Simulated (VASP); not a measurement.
# Yb (Fm-3m) in VASP: notebook, part 2 of 3

VASP 6.6.1. Earlier steps stand in the parts before.

**3. Electric field gradients, PBE (volume scaled by 0.9405)**

INCAR reads:

```
PREC = Accurate
ENCUT = 520
EDIFF = 1E-8
ISMEAR = -1
SIGMA = 0.05
LREAL = False
LASPH = True
NELM = 60
ALGO = Normal
ISIF = 2
LWAVE = False
LCHARG = False
GGA = PE
LEFG = True
NBANDS = 18
```

KPOINTS reads:

```
Automatic mesh
0
Gamma
  13 13 13
```

POSCAR reads:

```
Yb
1.0
    0.0000000000      2.5584252375      2.5584252375
    2.5584252375      0.0000000000      2.5584252375
    2.5584252375      2.5584252375      0.0000000000
Yb
1
Direct
    0.0000000000      0.0000000000      0.0000000000
```

Potentials or basis: VASP PAW PBE potentials, release 64 (Yb).

Launch:

```sh
> cat potpaw_PBE.64/Yb/POTCAR > POTCAR
> mpirun -np 1 vasp_std > vasp.out
```

OUTCAR:

```text
PREC = Accurate
   ENCUT = 520
   EDIFF = 1E-8
   ISMEAR = -1
   LREAL = False
   LASPH = True
   NELM = 60
   ISIF = 2
   GGA = PE

 ion  position               nearest neighbor table
   1  0.000  0.000  0.000-

  LATTYP: Found a face centered cubic cell.
 ALAT       =     5.1168504750

  Lattice vectors:

 A1 = (   0.0000000000,   2.5584252375,   2.5584252375)
 A2 = (   2.5584252375,   0.0000000000,   2.5584252375)
 A3 = (   2.5584252375,   2.5584252375,   0.0000000000)

Analysis of symmetry for initial positions (statically):
=====================================================================
 Subroutine PRICEL returns:
 Original cell was already a primitive cell.

 Routine SETGRP: Setting up the symmetry group for a
 face centered cubic supercell.

 Subroutine GETGRP returns: Found 48 space group operations
 (whereof 48 operations were pure point group operations)
 out of a pool of 48 trial point group operations.

The static configuration has the point symmetry O_h .

Analysis of symmetry for dynamics (positions and initial velocities):
=====================================================================
 Subroutine PRICEL returns:
 Original cell was already a primitive cell.

 Routine SETGRP: Setting up the symmetry group for a
 face centered cubic supercell.

 Subroutine GETGRP returns: Found 48 space group operations
 (whereof 48 operations were pure point group operations)
 out of a pool of 48 trial point group operations.

[... 144 lines left out ...]

 E-fermi :   1.8292     XC(G=0):  -9.7554

 val. band max:        1.8076187107   @ k =  -0.3077   0.3846   0.1538
 cond. band min:       1.8379181397   @ k =   0.4615   0.4615   0.0000
 fundamental gap:      0.0302994290
 Fermi energy:         1.8292025509

 k-point     1 :       0.0000    0.0000    0.0000
  band No.  band energies     occupation
      1     -49.8615      2.00000
      2     -22.0009      2.00000
      3     -22.0009      2.00000
      4     -22.0009      2.00000
      5      -3.5076      2.00000
      6       1.3048      1.99994
[... 481 lines left out ...]
      5      -0.0149      2.00000
      6       1.3462      1.99987
[... 10 lines left out ...]
     17       8.7768      0.00000
     18       9.8674      0.00000

 [... further k-points ...]

------------------------ aborting loop because EDIFF is reached ----------------------------------------

  FORCE on cell =-STRESS in cart. coord.  units (eV):
  Direction    XX          YY          ZZ          XY          YZ          ZX
  --------------------------------------------------------------------------------------
  -------------------------------------------------------------------------------------
  Total        0.2222651      0.2222651      0.2222651     -0.0000000     -0.0000000      0.0000000
  in kB       10.6324556     10.6324556     10.6324556     -0.0000000     -0.0000000      0.0000000
  external PRESSURE =      10.6324556 kB  Pullay stress =       0.0000000 kB

 VOLUME and BASIS-vectors are now :
 -----------------------------------------------------------------------------
  energy-cutoff  :      520.00
  volume of cell :       33.49
      direct lattice vectors                 reciprocal lattice vectors
     0.000000000  2.558425237  2.558425237    -0.195432719  0.195432719  0.195432719
     2.558425237  0.000000000  2.558425237     0.195432719 -0.195432719  0.195432719
     2.558425237  2.558425237  0.000000000     0.195432719  0.195432719 -0.195432719

 POSITION                                       TOTAL-FORCE (eV/Angst)
 -----------------------------------------------------------------------------------
      0.00000      0.00000      0.00000         0.000000     -0.000000      0.000000
 -----------------------------------------------------------------------------------
    total drift:                               -0.000000     -0.000000     -0.000000

  FREE ENERGIE OF THE ION-ELECTRON SYSTEM (eV)
  ---------------------------------------------------
  free  energy   TOTEN  =        -3.5657498897 eV

  energy  without entropy=       -3.5534072884  energy(sigma->0) =       -3.55957859

 Electric field gradients (V/A^2)
---------------------------------------------------------------------
 ion       V_xx      V_yy      V_zz      V_xy      V_xz      V_yz
---------------------------------------------------------------------
   1      -0.000    -0.000     0.000     0.003     0.003     0.003
---------------------------------------------------------------------

 Electric field gradients after diagonalization (V/A^2)
 (convention: |V_zz| > |V_xx| > |V_yy|)
----------------------------------------------------------------------
 ion       V_xx      V_yy      V_zz     asymmetry (V_yy - V_xx)/ V_zz
----------------------------------------------------------------------
   1      -0.003    -0.003     0.006       0.000
----------------------------------------------------------------------

           NMR quadrupolar parameters

 Cq : quadrupolar parameter    Cq=e*Q*V_zz/h
 eta: asymmetry parameters     (V_yy - V_xx)/ V_zz
 Q  : nuclear electric quadrupole moment in mb (millibarn)
----------------------------------------------------------------------
 ion       Cq(MHz)       eta       Q (mb)
----------------------------------------------------------------------
   1       0.000       0.000       1.000
----------------------------------------------------------------------
```

stdout:

```text
POSCAR found type information on POSCAR Yb
 POSCAR found :  1 types and       1 ions
 scaLAPACK will be used
 LDA part: xc-table for (Slater+PW92), standard interpolation
 POSCAR, INCAR and KPOINTS ok, starting setup
 FFT: planning ... GRIDC
 FFT: planning ... GRID_SOFT
 FFT: planning ... GRID
 WAVECAR not read
 entering main loop
ion   1
```

Run time: 2.6 min. Hardware: 1 thread of Intel Xeon Platinum 8259CL at 2.50GHz (Skylake/Cascade Lake), shared host; peak memory 0.21 GiB.

What came out:

```yaml
Free_energy: -3.5657 eV
Pressure: 1.1 GPa
Band_gap_on_the_k_mesh: 0.03 eV, indirect (least direct gap 0.17 eV)
```

Caveat: without QUAD_EFG the Cq values of the log hold for a quadrupole moment of 1 mb, not for the nuclei; spin-orbit coupling is left out, which moves the levels of the heavy elements. A k mesh can miss the band edges.

**4. Electric field gradients, PBE (volume scaled by 0.98)**

INCAR is that of step 3.

KPOINTS is that of step 3.

POSCAR reads:

```
Yb
1.0
    0.0000000000      2.5937522399      2.5937522399
    2.5937522399      0.0000000000      2.5937522399
    2.5937522399      2.5937522399      0.0000000000
Yb
1
Direct
    0.0000000000      0.0000000000      0.0000000000
```

Potentials or basis: VASP PAW PBE potentials, release 64 (Yb).

Launch:

```sh
> cat potpaw_PBE.64/Yb/POTCAR > POTCAR
> mpirun -np 1 vasp_std > vasp.out
```

OUTCAR:

```text
PREC = Accurate
   ENCUT = 520
   EDIFF = 1E-8
   ISMEAR = -1
   LREAL = False
   LASPH = True
   NELM = 60
   ISIF = 2
   GGA = PE

 ion  position               nearest neighbor table
   1  0.000  0.000  0.000-

  LATTYP: Found a face centered cubic cell.
 ALAT       =     5.1875044798

  Lattice vectors:

 A1 = (   0.0000000000,   2.5937522399,   2.5937522399)
 A2 = (   2.5937522399,   0.0000000000,   2.5937522399)
 A3 = (   2.5937522399,   2.5937522399,   0.0000000000)

Analysis of symmetry for initial positions (statically):
=====================================================================
 Subroutine PRICEL returns:
 Original cell was already a primitive cell.

 Routine SETGRP: Setting up the symmetry group for a
 face centered cubic supercell.

 Subroutine GETGRP returns: Found 48 space group operations
 (whereof 48 operations were pure point group operations)
 out of a pool of 48 trial point group operations.

The static configuration has the point symmetry O_h .

Analysis of symmetry for dynamics (positions and initial velocities):
=====================================================================
 Subroutine PRICEL returns:
 Original cell was already a primitive cell.

 Routine SETGRP: Setting up the symmetry group for a
 face centered cubic supercell.

 Subroutine GETGRP returns: Found 48 space group operations
 (whereof 48 operations were pure point group operations)
 out of a pool of 48 trial point group operations.

The dynamic configuration has the point symmetry O_h .

 Subroutine INISYM returns: Found 48 space group operations
 (whereof 48 operations are pure point group operations),
 and found     1 'primitive' translations

----------------------------------------------------------------------------------------

                                     Primitive cell

  volume of cell :      34.8992

  direct lattice vectors                    reciprocal lattice vectors
     0.000000000  2.593752240  2.593752240    -0.192770918  0.192770918  0.192770918
     2.593752240  0.000000000  2.593752240     0.192770918 -0.192770918  0.192770918
     2.593752240  2.593752240  0.000000000     0.192770918  0.192770918 -0.192770918

  length of vectors
     3.668119595  3.668119595  3.668119595     0.333889024  0.333889024  0.333889024

  position of ions in fractional coordinates (direct lattice)
     0.000000000  0.000000000  0.000000000

  ion indices of the primitive-cell ions
   primitive index   ion index
                 1           1

----------------------------------------------------------------------------------------

 KPOINTS: Automatic mesh

Automatic generation of k-mesh.
 Grid dimensions read from file:
[... 61 lines left out ...]
   LSORBIT =      F    spin-orbit coupling
   LASPH  =      T    aspherical Exc in radial PAW
   ENCUT  =  520.0 eV  38.22 Ry    6.18 a.u.   6.82  6.82  6.82*2*pi/ulx,y,z
   NELM   =     60;   NELMIN=  2; NELMDL= -5     # of ELM steps
   EDIFF  = 0.1E-07   stopping-criterion for ELM
   LREAL  =      F    real-space projection
   EDIFFG = 0.1E-06   stopping-criterion for IOM
   NSW    =      0    number of steps for IOM
   IBRION =     -1    ionic relax: 0-MD 1-quasi-New 2-CG
   NFREE  =      0    steps in history (QN), initial steepest desc. (CG)
   ISIF   =      2    stress and relaxation
   ISYM   =      2    0-nonsym 1-usesym 2-fastsym
   POTIM  = 0.5000    time-step for ionic-motion
   TEBEG  =    0.0;   TEEND  =   0.0 temperature during run
   PSTRESS=    0.0 pullay stress
   NELECT =      24.0000    total number of electrons
   NUPDOWN=      -1.0000    fix difference up-down
   EMIN   =  10.00;   EMAX   =-10.00  energy-range for DOS
   EFERMI =   0.00;   METHOD = LEGACY
   ISMEAR =    -1;   SIGMA  =   0.05  broadening in eV -4-tet -1-fermi 0-gaus
   EFERMI_NEDOS =   21; number of points for ismear=-14 and -15
   IALGO  =     38    algorithm
   IMIX   =      4    mixing-type and parameters
     AMIX     =   0.40;   BMIX     =  1.00
     AMIX_MAG =   1.60;   BMIX_MAG =  1.00
  volume/ion in A,a.u.               =      34.90       235.51
  Fermi-wavevector in a.u.,A,eV,Ry     =   1.445019  2.730689 28.410034  2.088079
  Thomas-Fermi vector in A             =   2.563248
   LORBIT       =      0    0 simple, 1 ext, 2 COOP (PROOUT), +10 PAW based schemes
   GGA     = PE    functional components
   LHFCALC =     F    Hartree Fock is set to
   AEXX    =    0.0000 exact exchange contribution
   IVDW    =     0    specifies the selected vdW correction
   LEPSILON=     F    determine dielectric tensor
   LRPA    =     F    only Hartree local field effects (RPA)
 non-spin polarized calculation
  energy-cutoff  :      520.00
  volume of cell :       34.90
 maximum number of plane-waves:       954
   NGX = 13   NGY = 13   NGZ = 13

 number of electron      24.0000012 magnetization

 Free energy of the ion-electron system (eV)
  ---------------------------------------------------
  ext. energy  EPLUGINS =         0.00000000
  ---------------------------------------------------
  free energy    TOTEN  =        -3.57180348 eV

  energy without entropy =       -3.55953303  energy(sigma->0) =       -3.56566826

 E-fermi :   1.7019     XC(G=0):  -9.5708

 val. band max:        1.6750948038   @ k =  -0.3077   0.3846   0.1538
 cond. band min:       1.7173083264   @ k =  -0.3846   0.3077   0.0769
 fundamental gap:      0.0422135227
 Fermi energy:         1.7019360686

 k-point     1 :       0.0000    0.0000    0.0000
  band No.  band energies     occupation
      1     -50.0236      2.00000
      2     -22.1926      2.00000
      3     -22.1926      2.00000
      4     -22.1926      2.00000
      5      -3.5533      2.00000
      6       1.1949      1.99992
[... 481 lines left out ...]
      5      -0.1427      2.00000
      6       1.2346      1.99983
[... 10 lines left out ...]
     17       8.4304      0.00000
     18       9.3917      0.00000

 [... further k-points ...]

------------------------ aborting loop because EDIFF is reached ----------------------------------------

  FORCE on cell =-STRESS in cart. coord.  units (eV):
  Direction    XX          YY          ZZ          XY          YZ          ZX
  --------------------------------------------------------------------------------------
  -------------------------------------------------------------------------------------
  Total        0.0305200      0.0305200      0.0305200      0.0000000     -0.0000000      0.0000000
  in kB        1.4011348      1.4011348      1.4011348      0.0000000     -0.0000000      0.0000000
  external PRESSURE =       1.4011348 kB  Pullay stress =       0.0000000 kB

 VOLUME and BASIS-vectors are now :
 -----------------------------------------------------------------------------
  energy-cutoff  :      520.00
  volume of cell :       34.90
      direct lattice vectors                 reciprocal lattice vectors
     0.000000000  2.593752240  2.593752240    -0.192770918  0.192770918  0.192770918
     2.593752240  0.000000000  2.593752240     0.192770918 -0.192770918  0.192770918
     2.593752240  2.593752240  0.000000000     0.192770918  0.192770918 -0.192770918

 POSITION                                       TOTAL-FORCE (eV/Angst)
 -----------------------------------------------------------------------------------
      0.00000      0.00000      0.00000        -0.000000     -0.000000     -0.000000
 -----------------------------------------------------------------------------------
    total drift:                               -0.000000     -0.000000     -0.000000

  FREE ENERGIE OF THE ION-ELECTRON SYSTEM (eV)
  ---------------------------------------------------
  free  energy   TOTEN  =        -3.5718034849 eV

  energy  without entropy=       -3.5595330304  energy(sigma->0) =       -3.56566826

 Electric field gradients (V/A^2)
---------------------------------------------------------------------
 ion       V_xx      V_yy      V_zz      V_xy      V_xz      V_yz
---------------------------------------------------------------------
   1      -0.000     0.000    -0.000     0.003     0.003     0.003
---------------------------------------------------------------------

 Electric field gradients after diagonalization (V/A^2)
 (convention: |V_zz| > |V_xx| > |V_yy|)
----------------------------------------------------------------------
 ion       V_xx      V_yy      V_zz     asymmetry (V_yy - V_xx)/ V_zz
----------------------------------------------------------------------
   1      -0.003    -0.003     0.007       0.000
----------------------------------------------------------------------

           NMR quadrupolar parameters

 Cq : quadrupolar parameter    Cq=e*Q*V_zz/h
 eta: asymmetry parameters     (V_yy - V_xx)/ V_zz
 Q  : nuclear electric quadrupole moment in mb (millibarn)
----------------------------------------------------------------------
 ion       Cq(MHz)       eta       Q (mb)
----------------------------------------------------------------------
   1       0.000       0.000       1.000
----------------------------------------------------------------------
```

stdout:

```text
POSCAR found type information on POSCAR Yb
 POSCAR found :  1 types and       1 ions
 scaLAPACK will be used
 LDA part: xc-table for (Slater+PW92), standard interpolation
 POSCAR, INCAR and KPOINTS ok, starting setup
 FFT: planning ... GRIDC
 FFT: planning ... GRID_SOFT
 FFT: planning ... GRID
 WAVECAR not read
 entering main loop
ion   1
```

Run time: 2.7 min. Hardware: 1 thread of Intel Xeon Platinum 8259CL at 2.50GHz (Skylake/Cascade Lake), shared host; peak memory 0.21 GiB.

Results:

* Free energy: -3.5718 eV
* Pressure: 0.1 GPa
* Band gap on the k mesh: 0.04 eV, indirect (least direct gap 0.16 eV)

Caveat: without QUAD_EFG the Cq values of the log hold for a quadrupole moment of 1 mb, not for the nuclei; spin-orbit coupling is left out, which moves the levels of the heavy elements. A k mesh can miss the band edges.

[end of part 2 of 3]
